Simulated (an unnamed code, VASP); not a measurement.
# Si2IrPd2 in VASP and in the unnamed code

The input INCAR:

```
SYSTEM = Si2IrPd2
  ALGO = Normal
  EDIFF = 1E-7
  EDIFFG = -0.04
  ENCUT = 500
  GGA = PE
  GGA_COMPAT = .False.
  IBRION = 2
  ISIF = 3
  ISMEAR = 0
  LASPH = .True.
  LCHARG = .False.
  LREAL = .False.
  LWAVE = .False.
  NELM = 120
  NELMIN = 4
  NSW = 90
  PREC = Accurate
  SIGMA = 0.1
```

File KPOINTS:

```
k-points
0
Gamma
  4 4 4
  0 0 0
```

POSCAR

```
Si2IrPd2
1.0
    4.4091612000      0.0000000000      0.0000000000
    0.0000000000      4.4091612000      0.0000000000
    0.0000000000      0.0000000000      4.6808535000
Si Pd Ir
2 2 1
Direct
    0.0000000000      0.5000000000      0.5000000000
    0.5000000000      0.0000000000      0.5000000000
    0.0000000000      0.0000000000      0.7458614200
    0.0000000000      0.0000000000      0.2541385800
    0.5000000000      0.5000000000      0.0000000000
```

Input for the unnamed code:

```yaml
crystal:
  lattice:
    - [4.4091612, 0.0, 0.0]
    - [0.0, 4.4091612, 0.0]
    - [0.0, 0.0, 4.6808535]
  atoms:
    - { symbol: Si, position: [0.0, 0.5, 0.5] }
    - { symbol: Si, position: [0.5, 0.0, 0.5] }
    - { symbol: Pd, position: [0.0, 0.0, 0.74586142] }
    - { symbol: Pd, position: [0.0, 0.0, 0.25413858] }
    - { symbol: Ir, position: [0.5, 0.5, 0.0] }
basis:
  ecutwfc: 420
kpoints:
  mp_grid: { grid: [4, 4, 4] }
hamiltonian:
  xc: pbe
scf:
  occupations: { method: gaussian, width: 0.1 }
  lower_state_search: "off"
output:
  forces: true
  stress: true
  eigenvalues: true
relax:
  adjacent_minimum: "off"
  f_tol: 0.04
  max_steps: 70
  cell: { stress_tol: 0.4 }
```

Alike in both runs: task relaxation of cell and atoms; functional PBE; k mesh 4 × 4 × 4; occupations gaussian, width 0.1 eV; no spin polarisation.

```csv
,VASP,unnamed code
version,VASP 6.6.1,unnamed code
potentials or method,"VASP PAW PBE potentials, release 64 (Si, Pd, Ir), cutoff 500 eV","scalar-relativistic, plane waves, PAW"
valence electrons in the cell,37,61
```

```tsv
	VASP	unnamed code	unnamed code less VASP
gap on the k mesh at the Fermi level, each at its own relaxed structure (eV)	none	none	-
relaxed volume (Å³/atom)	15.47	15.44	-0.024
relaxed cell length with the largest relative difference (Å)	5.378	5.374	-0.0043
```

A gap of «none» marks a metal or a gap that the smearing closes. VASP's potentials hold 37 valence electrons a cell and the unnamed code's 61, so a difference there can come from the potentials and not from the codes.

Spin-orbit coupling is off throughout. Noted on VASP's run: the volume moved by over 15 %.

Cost of the runs:

- unnamed code: 50 s of wall time on 1 thread of an Intel Xeon at 2.7 GHz, started by `dft run input.yaml --threads 1 --pin off --max-ram 2560MiB --backend cpu --events-out ev --progress --plain --runs-dir out`.

Each time is that of a single run on a host shared with other jobs, which can slow it. The unnamed code's time covers its whole relaxation, of 10 steps. The unnamed code was a development build.
